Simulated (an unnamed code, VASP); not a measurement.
# Two plane-wave programs on Zr

INCAR

```
PREC = Accurate ; ENCUT = 400
EDIFF = 1E-6 ; ISMEAR = 1
SIGMA = 0.1 ; LREAL = False
LASPH = True ; NELM = 120
ALGO = Normal ; ISIF = 2
LWAVE = False ; LCHARG = True
LDIPOL = True ; IDIPOL = 3
DIPOL = 0.5 0.5 0.688 ; GGA = PE
IVDW = 12 ; LELF = True
LVHAR = True ; LVACPOTAV = True
NBANDS = 58 ; GGA_COMPAT = False
NELMDL = -8
```

The input KPOINTS:

```
Automatic mesh
0
Gamma
  12 6 1
```

The input POSCAR:

```
Zr
1.0
    3.0712601213      0.0000000000      0.0000000000
    0.0000000000      5.8504987885      0.0000000000
    0.0000000000      0.0000000000     32.1266383624
Zr
8
Direct
    0.0000000000      0.9841519126      0.5690662564
    0.5000000000      0.4746591220      0.5717869811
    0.0000000000      0.6928040052      0.6490966795
    0.5000000000      0.1886424084      0.6495363264
    0.0000000000      0.9694654191      0.7291826082
    0.5000000000      0.4648166995      0.7302301630
    0.0000000000      0.6742312940      0.8041601773
    0.5000000000      0.1663766254      0.8043847577
```

Input for the unnamed code:

```yaml
crystal:
  lattice:
    - [3.0712601213, 0.0, 0.0]
    - [0.0, 5.8504987885, 0.0]
    - [0.0, 0.0, 32.1266383624]
  atoms:
    - { symbol: Zr, position: [0.0, 0.9841519126, 0.5690662564] }
    - { symbol: Zr, position: [0.5, 0.474659122, 0.5717869811] }
    - { symbol: Zr, position: [0.0, 0.6928040052, 0.6490966795] }
    - { symbol: Zr, position: [0.5, 0.1886424084, 0.6495363264] }
    - { symbol: Zr, position: [0.0, 0.9694654191, 0.7291826082] }
    - { symbol: Zr, position: [0.5, 0.4648166995, 0.730230163] }
    - { symbol: Zr, position: [0.0, 0.674231294, 0.8041601773] }
    - { symbol: Zr, position: [0.5, 0.1663766254, 0.8043847577] }
basis:
  ecutwfc: 420
kpoints:
  mp_grid: { grid: [12, 6, 1] }
hamiltonian:
  xc: pbe
  dispersion: d3bj
  pseudopotentials: { kind: paw, paw: { folder: soft_1 } }
scf:
  occupations: { method: methfessel_paxton, width: 0.1 }
  n_extra_bands: 10
  max_iter: 160
output:
  forces: true
  eigenvalues: true
  write_density: true
  write_potential: true
  elf: true
  volumetric_format: npy
efield:
  axis: 3
  dipole_correction: true
```

Alike in both runs: task single point; functional PBE; dispersion D3(BJ); k mesh 12 × 6 × 1; occupations methfessel-paxton of order 1, width 0.1 eV; no spin polarisation.

|  | VASP | unnamed code |
| --- | --- | --- |
| version | VASP 6.6.1 | unnamed code |
| potentials or method | VASP PAW PBE potentials, release 64 (Zr_sv) | scalar-relativistic, plane waves, PAW |
| plane-wave cutoff (eV) | 400 | 420 |
| valence electrons in the cell | 96 | 96 |

```csv
,VASP,unnamed code,unnamed code less VASP
gap on the k mesh at the Fermi level (eV),none,none,-
rms of the force components (eV/Å),0.203,0.203,-0.0002
```

Atom by atom the forces differ by 0.002 eV/Å (rms over components). A gap of «none» marks a metal or a gap that the smearing closes. The unnamed code's warnings: xc potential rough in thin density.

Cost of the runs:

- unnamed code: 31 s of wall time on 4 threads of an Intel Xeon Platinum 8488C (Sapphire Rapids), started by `dft run input.yaml --threads 4 --pin off --max-ram 11264MiB --backend cpu --events-out ev --progress --plain --runs-dir out`.

Each time is that of a single run on a host shared with other jobs, which can slow it. A time includes anything else that the run computed. The unnamed code was a development build. These times show the scale of the cost.
